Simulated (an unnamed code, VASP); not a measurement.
**Cd4S: VASP beside the unnamed code**

File INCAR:

```
ALGO     = Normal         # electronic algorithm
EDIFF    = 1E-7           # SCF threshold, eV
EDIFFG   = -0.04          # ionic threshold
ENCUT    = 630            # plane-wave cutoff, eV
GGA      = PE             # functional
GGA_COMPAT= False        
IBRION   = 2              # ionic algorithm
ISIF     = 3              # what is computed and relaxed
ISMEAR   = 0              # smearing method
LASPH    = True           # aspherical terms in the spheres
LCHARG   = False          # write CHGCAR
LREAL    = False          # projectors in reciprocal space
LWAVE    = False          # write WAVECAR
NELM     = 120            # most SCF steps
NELMIN   = 4            
NSW      = 90             # ionic steps
PREC     = Accurate       # precision mode
SIGMA    = 0.1            # smearing width, eV
```

File KPOINTS:

```
k-points
0
Gamma
  4 4 4
```

The input POSCAR:

```
Cd4S
1.0
   -3.0609502500      3.0609502500      3.0609502500
    3.0609502500     -3.0609502500      3.0609502500
    3.0609502500      3.0609502500     -3.0609502500
Cd S
4 1
Direct
    0.5000000000      0.5000000000      0.5000000000
    0.5000000000      0.0000000000      0.0000000000
    0.0000000000      0.0000000000      0.5000000000
    0.0000000000      0.5000000000      0.0000000000
    0.0000000000      0.0000000000      0.0000000000
```

Input for the unnamed code:

```yaml
crystal:
  lattice:
    - [-3.06095025, 3.06095025, 3.06095025]
    - [3.06095025, -3.06095025, 3.06095025]
    - [3.06095025, 3.06095025, -3.06095025]
  atoms:
    - { symbol: Cd, position: [0.5, 0.5, 0.5] }
    - { symbol: Cd, position: [0.5, 0.0, 0.0] }
    - { symbol: Cd, position: [0.0, 0.0, 0.5] }
    - { symbol: Cd, position: [0.0, 0.5, 0.0] }
    - { symbol: S, position: [0.0, 0.0, 0.0] }
basis:
  ecutwfc: 420
kpoints:
  mp_grid: { grid: [4, 4, 4] }
hamiltonian:
  xc: pbe
scf:
  occupations: { method: gaussian, width: 0.1 }
  lower_state_search: "off"
output:
  forces: true
  stress: true
  eigenvalues: true
relax:
  adjacent_minimum: "off"
  f_tol: 0.04
  max_steps: 70
  cell: { stress_tol: 0.4 }
```

Change from the starting cell: species swapped into the Hg4Pt type (Im-3m, No. 229).

Alike in both runs: task relaxation of cell and atoms; functional PBE; k mesh 4 × 4 × 4; occupations gaussian, width 0.1 eV; no spin polarisation.

|  | VASP | unnamed code |
| --- | --- | --- |
| version | VASP 6.6.1 | unnamed code |
| potentials or method | VASP PAW PBE potentials, release 64 (Cd_sv_GW, S) | scalar-relativistic, plane waves, PAW |
| plane-wave cutoff (eV) | 630 | 420 |
| valence electrons in the cell | 86 | 86 |

|  | VASP | unnamed code | unnamed code less VASP |
| --- | --- | --- | --- |
| gap on the k mesh at the Fermi level, each at its own relaxed structure (eV) | none | none | - |
| relaxed volume (Å³/atom) | 25.64 | 26.49 | +0.843 |
| relaxed length of the cell vector where the two differ most in proportion (Å) | 5.502 | 5.562 | +0.0597 |

A gap of «none» marks a metal or a gap that the smearing closes.

The k mesh is coarse, so the values compare programs but aren't converged.

Time and hardware:

|  | VASP | unnamed code |
| --- | --- | --- |
| wall time | not given | 14 s |
| run on | 1 core | 1 thread |
| processor | Intel Xeon Platinum 8259CL (Skylake/Cascade Lake) | Intel Xeon at 2.7 GHz |
| launch command | `mpirun -np 1 vasp_std > vasp.out` | `dft run input.yaml --threads 1 --pin off --max-ram 2560MiB --backend cpu --events-out ev --progress --plain --runs-dir out` |

Each run was timed once on a host shared with other jobs, which can slow it. The unnamed code's time covers its whole relaxation, of 3 steps. The unnamed code was a development build.
